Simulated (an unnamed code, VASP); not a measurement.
Ta2N: VASP beside the unnamed code

```xyz
9
Lattice="5.1283 0.0000 0.0000 -2.5641 4.4412 0.0000 0.0000 0.0000 5.0770" Properties=species:S:1:pos:R:3 pbc="T T T"
Ta    1.6794    2.9089    3.8210
Ta   -0.8847    1.5323    3.8210
Ta    1.7694    0.0000    3.8210
Ta    0.8847    1.5323    1.2560
Ta   -1.6794    2.9089    1.2560
Ta    3.3589    0.0000    1.2560
N     2.5641    1.4804    2.5385
N     0.0000    2.9608    2.5385
N     0.0000    0.0000    0.0000
```

Alike in both runs: task single point; functional LDA; k mesh 9 × 9 × 8; occupations gaussian, width 0.15 eV; no spin polarisation.

|  | VASP | unnamed code |
| --- | --- | --- |
| version | VASP 6.6.1 | unnamed code |
| potentials or method | VASP PAW LDA potentials, release 64 (Ta_pv, N), cutoff 520 eV | scalar-relativistic, plane waves, PAW |
| valence electrons in the cell | 81 | 93 |

The unnamed code gave:

| Item | Value |
| --- | --- |
| gap on the k mesh at the Fermi level (eV) | none |
| pressure (GPa) | 0.9 |
| traceless stress, the component that is largest in VASP (GPa) | -10.04 |
| rms of the force components (eV/Å) | 0.787 |

Task: What did VASP give for the same quantities?

Result: gap on the k mesh at the Fermi level (eV): none; pressure (GPa): 2.5; traceless stress, the component that is largest in VASP (GPa): -10.04; rms of the force components (eV/Å): 0.795.

LDA's correlation is that of Perdew and Zunger in VASP and of Perdew and Wang (1992) in the unnamed code. Atom by atom the forces differ by 0.012 eV/Å (rms over components). A gap of «none» marks a metal or a gap that the smearing closes. VASP's potentials hold 81 valence electrons a cell and the unnamed code's 93, so a difference there can come from the potentials and not from the codes.

Spin-orbit coupling is off throughout.

Time and hardware:

|  | VASP | unnamed code |
| --- | --- | --- |
| wall time | not given | 7.8 s |
| run on | 1 core | 4 threads |
| processor | AMD EPYC 9R45 (Zen 5) | AMD EPYC 7R43 (Zen 3) |
| launch command | `mpirun -np 1 vasp_std > vasp.out` | `dft run input.yaml --threads 4 --pin off --max-ram 8192MiB --backend cpu --events-out ev --progress --plain --runs-dir out` |

Each time is that of a single run on a shared host, so it is rough. A run may also have computed things that aren't shown. The unnamed code was a development build.
